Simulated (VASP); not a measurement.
P, 4 atoms in the cell. The structure is orthorhombic, space group Cmce (No. 64). The conventional cell has a = 3.317 Å, b = 10.291 Å, c = 4.197 Å, α = 90.00°, β = 90.00°, γ = 90.00°. P (site symmetry m) has 3 P at 1.97 to 2.54 Å within 2.6 Å.  This cell differs from its parent crystal: atoms displaced along a vibrational mode.

| Quantity | Value |
| --- | --- |
| Program | VASP 6.6.1 |
| Task | single point |
| Functional | PBEsol |
| Potentials or basis | VASP PAW PBE potentials, release 64 (P) |
| Cutoff | 520 eV |
| k mesh | 16 × 16 × 12 |
| Occupations | gaussian, width 0.15 eV |
| Spin | no spin polarisation |
| Dipole correction | no |
| Further INCAR settings | ALGO = Normal; EDIFF = 1e-07; NBANDS = 18 |

Potentials or basis: VASP PAW PBE potentials, release 64 (P).

The run is started by

```bash
$ cat potpaw_PBE.64/P/POTCAR > POTCAR
$ mpirun -np 1 vasp_std > vasp.out
```

Hardware: 1 thread of Intel(R) Xeon(R) 6975P-C (Granite Rapids), with other jobs on the host.

Q: How long does it take, and how much memory?

A: Run time: 3.6 min on 1 thread of Intel(R) Xeon(R) 6975P-C (Granite Rapids), on a shared host, peak memory 0.55 GiB. Counts: scf iterations 12, k points 511.
